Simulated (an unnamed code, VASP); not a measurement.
Two plane-wave programs on TaAs

```
CELL_PARAMETERS angstrom
-1.72181 1.72181 5.86794
1.72181 -1.72181 5.86794
1.72181 1.72181 -5.86794
ATOMIC_POSITIONS crystal
Ta 0.50002 0.00002 0.50000
Ta 0.75002 0.75002 0.00000
As 0.08257 0.58257 0.50000
As 0.33257 0.33257 0.00000
```

Alike in both runs: functional LDA; k mesh 16 × 16 × 16; occupations gaussian, width 0.05 eV; no spin polarisation.

The unnamed code relaxed the structure, and its values are those at the end. VASP's run is a single point on that final structure, the one shown.

```csv
,VASP,unnamed code
version,VASP 6.6.1,unnamed code
potentials or method,"VASP PAW LDA potentials, release 64 (Ta_pv, As)","scalar-relativistic, plane waves, PAW"
plane-wave cutoff (eV),520,420
valence electrons in the cell,32,56
```

|  | VASP | unnamed code | unnamed code less VASP |
| --- | --- | --- | --- |
| gap on the k mesh at the Fermi level (eV) | none | none | - |
| pressure (GPa) | -6.6 | -7.6 | -0.98 |

LDA's correlation is that of Perdew and Zunger in VASP and of Perdew and Wang (1992) in the unnamed code. A gap of «none» marks a metal or a gap that the smearing closes. VASP's potentials hold 32 valence electrons a cell and the unnamed code's 56, so a difference there can come from the potentials and not from the codes. The unnamed code's warnings: stress scf threshold loose.

Neither program's run includes spin-orbit coupling.

Cost of the runs:

- unnamed code: 218 s of wall time on 2 threads of an Intel Xeon Platinum 8259CL (Skylake/Cascade Lake), started by `dft run input.yaml --threads 2 --pin off --max-ram 5120MiB --backend cpu --events-out ev --progress --plain --runs-dir out`.

Each time is that of a single run on a shared host, so it is rough. The unnamed code's time covers its whole relaxation, of 4 steps. The unnamed code was a development build. These times show the scale of the cost.
